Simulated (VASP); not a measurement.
Al15InN15 (a cell with a defect), 31 atoms in the cell. The cell holds a defect, 31 atoms: a = 6.260 Å, b = 6.260 Å, c = 10.035 Å, α = 90.00°, β = 90.00°, γ = 120.00°. 

* Program: VASP 6.6.1
* Task: single point
* Functional: PBE
* Potentials or basis: VASP PAW PBE potentials, release 64 (Al, In_d, N)
* Cutoff: 520 eV
* k mesh: 1 × 1 × 1
* Occupations: fermi-dirac, width 0.01 eV
* Spin: no spin polarisation
* Dipole correction: no
* Charge: 3
* Further INCAR settings: LREAL = Auto; ALGO = Normal; EDIFF = 1e-06; NBANDS = 88; NELECT = 130.0

Potentials or basis: VASP PAW PBE potentials, release 64 (Al, In_d, N).

The run is started by

```console
$ cat potpaw_PBE.64/Al/POTCAR potpaw_PBE.64/In_d/POTCAR potpaw_PBE.64/N/POTCAR > POTCAR
$ mpirun -np 1 vasp_gam > vasp.out
```

Hardware: 1 thread of Intel Xeon 8481C (shared host).

**Question.** How long does it take, and how much memory?

**Answer.** Run time: 73 s on 1 thread of Intel Xeon 8481C, with other jobs on the host, peak memory 0.42 GiB. Counts: scf iterations 27, k points 1.
